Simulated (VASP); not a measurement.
Input of a VASP 6.6.1 run:

File INCAR:

```
SYSTEM = Mg15GaO16
PREC = Accurate ; ENCUT = 520
EDIFF = 1E-6 ; ISMEAR = -1
SIGMA = 0.05 ; LREAL = Auto
LASPH = .TRUE. ; NELM = 120
ALGO = Normal ; ISIF = 2
LWAVE = .FALSE. ; LCHARG = .FALSE.
GGA = PS ; ISYM = -1
NBANDS = 177 ; GGA_COMPAT = .FALSE.
```

The input KPOINTS:

```
explicit points
1
Reciprocal
  0.25000000   0.25000000   0.25000000 1
```

Contents of POSCAR:

```
Mg15GaO16
1.0
    8.4288080000      0.0000000000      0.0000000000
    0.0000000000      8.4288080000      0.0000000000
    0.0000000000      0.0000000000      8.4288080000
O Mg Ga
32 30 2
Direct
    0.2503810000      0.0005030000      0.9998160000
    0.2508770000      0.0030040000      0.4999310000
    0.2489150000      0.5008850000      0.9998870000
    0.2257270000      0.5245920000      0.4999210000
    0.7505940000      0.9990990000      0.9999050000
    0.7551060000      0.9945370000      0.4999060000
    0.7491150000      0.4993820000      0.9999180000
    0.7463970000      0.4989200000      0.4998710000
    0.0006970000      0.2501770000      0.9998680000
    0.0030780000      0.2507900000      0.4999110000
    0.9992870000      0.7504710000      0.9998570000
    0.9946930000      0.7549750000      0.4998870000
    0.5010410000      0.2488160000      0.9998560000
    0.5246750000      0.2255620000      0.4999140000
    0.4995410000      0.7488850000      0.9999170000
    0.4990360000      0.7461990000      0.4999210000
    0.0010610000      0.0008750000      0.2494500000
    0.0010460000      0.0008710000      0.7503330000
    0.9971360000      0.5003120000      0.2487810000
    0.9971240000      0.5002110000      0.7510190000
    0.5004070000      0.9969930000      0.2487850000
    0.5003630000      0.9970370000      0.7510110000
    0.4998020000      0.4996280000      0.2463990000
    0.4998230000      0.4995830000      0.7534440000
    0.2500630000      0.2498600000      0.2455850000
    0.2500230000      0.2499180000      0.7539340000
    0.2495810000      0.7525690000      0.2487390000
    0.2494820000      0.7526140000      0.7510370000
    0.7527450000      0.2494010000      0.2487250000
    0.7527810000      0.2492670000      0.7510600000
    0.7487980000      0.7487310000      0.2493710000
    0.7487270000      0.7486630000      0.7503620000
    0.0003260000      0.0002780000      0.9999410000
    0.0001780000      0.9999620000      0.5000010000
    0.9992070000      0.5004230000      0.9999540000
    0.9932500000      0.5044650000      0.4999050000
    0.5005930000      0.9990140000      0.9999400000
    0.5047600000      0.9931190000      0.4999670000
    0.4986470000      0.4986340000      0.9998040000
    0.2510250000      0.2509510000      0.9998590000
    0.2492390000      0.7506180000      0.9998900000
    0.2451580000      0.7566600000      0.4999030000
    0.7507230000      0.2492310000      0.9999560000
    0.7567780000      0.2450020000      0.4998500000
    0.7494810000      0.7493110000      0.9999720000
    0.7498450000      0.7496140000      0.4998760000
    0.2505300000      0.0001450000      0.2480220000
    0.2504100000      0.0001400000      0.7518660000
    0.2464100000      0.5032030000      0.2517230000
    0.2464820000      0.5032350000      0.7480530000
    0.7510360000      0.9986640000      0.2498110000
    0.7510640000      0.9987010000      0.7499980000
    0.7495860000      0.4991500000      0.2480430000
    0.7496700000      0.4993280000      0.7518230000
    0.0003430000      0.2502580000      0.2480070000
    0.0002000000      0.2503240000      0.7518090000
    0.9988190000      0.7509810000      0.2498240000
    0.9988920000      0.7509500000      0.7500850000
    0.5031800000      0.2463410000      0.2516580000
    0.5034860000      0.2463150000      0.7482200000
    0.4993960000      0.7494450000      0.2479680000
    0.4994680000      0.7496100000      0.7518040000
    0.4906550000      0.4906000000      0.4998650000
    0.2592910000      0.2590380000      0.5001210000
```

Potentials or basis: VASP PAW PBE potentials, release 64 (O, Mg, Ga_d).

Command:

```sh
$ cat potpaw_PBE.64/O/POTCAR potpaw_PBE.64/Mg/POTCAR potpaw_PBE.64/Ga_d/POTCAR > POTCAR
$ mpirun -np 1 vasp_std > vasp.out
```

Problem. Predict the largest force.

Solution. 0.064 eV/Å.

Problem. Estimate the pressure.

Solution. 2.3 GPa.

Problem. Estimate the band gap on the k mesh.

Solution. 0.86 eV.

Forces in eV/Å, atoms in the order of the input:
```
O    0.003  0.004  0.001
O    0.004 -0.064  0.002
O   -0.004  0.006 -0.002
O    0.011  0.006 -0.001
O    0.000 -0.004 -0.001
O   -0.001 -0.001  0.000
O   -0.011 -0.002  0.002
O    0.053  0.000  0.001
O    0.003  0.006 -0.003
O   -0.061 -0.003  0.001
O   -0.008  0.000  0.003
O    0.002 -0.004  0.003
O    0.003 -0.004  0.001
O    0.006  0.014  0.000
O   -0.003 -0.003 -0.001
O    0.005  0.056 -0.002
O    0.005  0.007  0.005
O    0.003  0.006  0.003
O    0.000 -0.007 -0.003
O    0.008 -0.001  0.007
O   -0.002  0.000 -0.003
O   -0.002  0.004  0.008
O   -0.005 -0.001 -0.014
O   -0.003  0.005  0.017
O   -0.003  0.000 -0.021
O    0.001 -0.002  0.027
O   -0.001 -0.002 -0.009
O    0.005  0.001  0.011
O   -0.008 -0.001 -0.007
O   -0.002  0.010  0.010
O   -0.004 -0.011  0.007
O    0.002 -0.004 -0.003
Mg   0.005 -0.001 -0.004
Mg  -0.017 -0.008 -0.006
Mg  -0.012 -0.003 -0.003
Mg  -0.004 -0.001  0.000
Mg  -0.004 -0.009 -0.002
Mg  -0.012 -0.008 -0.005
Mg   0.012  0.004  0.002
Mg  -0.001 -0.007  0.005
Mg   0.007  0.008  0.000
Mg   0.007  0.014  0.000
Mg   0.011 -0.004 -0.003
Mg   0.012  0.008  0.002
Mg   0.001  0.001 -0.003
Mg   0.007  0.012 -0.001
Mg  -0.003 -0.003 -0.005
Mg   0.005 -0.005  0.000
Mg  -0.009  0.010 -0.018
Mg  -0.016  0.012  0.021
Mg   0.000  0.006  0.004
Mg   0.001 -0.001 -0.002
Mg   0.012  0.008 -0.005
Mg   0.004 -0.008 -0.001
Mg  -0.004  0.004 -0.001
Mg  -0.002  0.000  0.003
Mg   0.002 -0.005  0.003
Mg  -0.006 -0.004 -0.011
Mg   0.021 -0.013 -0.015
Mg   0.006 -0.013  0.010
Mg   0.000  0.010  0.001
Mg  -0.009 -0.004  0.002
Ga  -0.033 -0.036  0.000
Ga   0.026  0.025 -0.005
```

Caveat: the PAW data sets were made with another functional, which shifts forces and pressure a little.

Cost: the PBEsol single point behind this (64 atoms in its input) took 3.2 min on one MPI rank of AMD EPYC 9R45 (Zen 5). The host was shared with other jobs, which can slow a run.
